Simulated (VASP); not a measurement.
Write the native input for VASP 6.6.1 that does the following.

```
Task                   : single point
Functional             : PBE
Potentials or basis    : VASP PAW PBE potentials, release 64 (Pb_d, S)
Cutoff                 : 520 eV
k mesh                 : 12 × 12 × 12
Occupations            : gaussian, width 0.02 eV
Spin                   : no spin polarisation
Dipole correction      : no
Further INCAR settings : ALGO = Normal; EDIFF = 1e-06; NBANDS = 17
```

The structure of PbS lies in POSCAR:

```
PbS
1.0
   -2.1243460720      2.1243460720      3.0047974867
    2.1243460720     -2.1243460720      3.0047974867
    2.1243460720      2.1243460720     -3.0047974867
Pb S
1 1
Direct
    0.5010918958      0.5010918958      0.0000000000
    1.0002734075      1.0002734075      0.0000000000
```

These files were run (other wordings do the same):

INCAR

```
ALGO = Normal
EDIFF = 1E-6
ENCUT = 520
GGA = PE
ISIF = 2
ISMEAR = 0
LASPH = True
LCHARG = False
LREAL = False
LWAVE = False
NBANDS = 17
NELM = 80
PREC = Accurate
SIGMA = 0.02
```

KPOINTS

```
k-points
0
Gamma
  12 12 12
```

Potentials or basis: VASP PAW PBE potentials, release 64 (Pb_d, S).

Command:

```console
$ cat potpaw_PBE.64/Pb_d/POTCAR potpaw_PBE.64/S/POTCAR > POTCAR
$ mpirun -np 1 vasp_std > vasp.out
```

It gave:

```yaml
Pressure: -0.1 GPa
Band_gap_on_the_k_mesh: 0.50 eV
```

Caveat: spin-orbit coupling is left out, which moves the levels of the heavy elements.

Wall time 74 s on 1 thread of Intel(R) Xeon(R) Platinum 8259CL CPU @ 2.50GHz (Skylake/Cascade Lake) (shared host), peak memory 0.28 GiB.
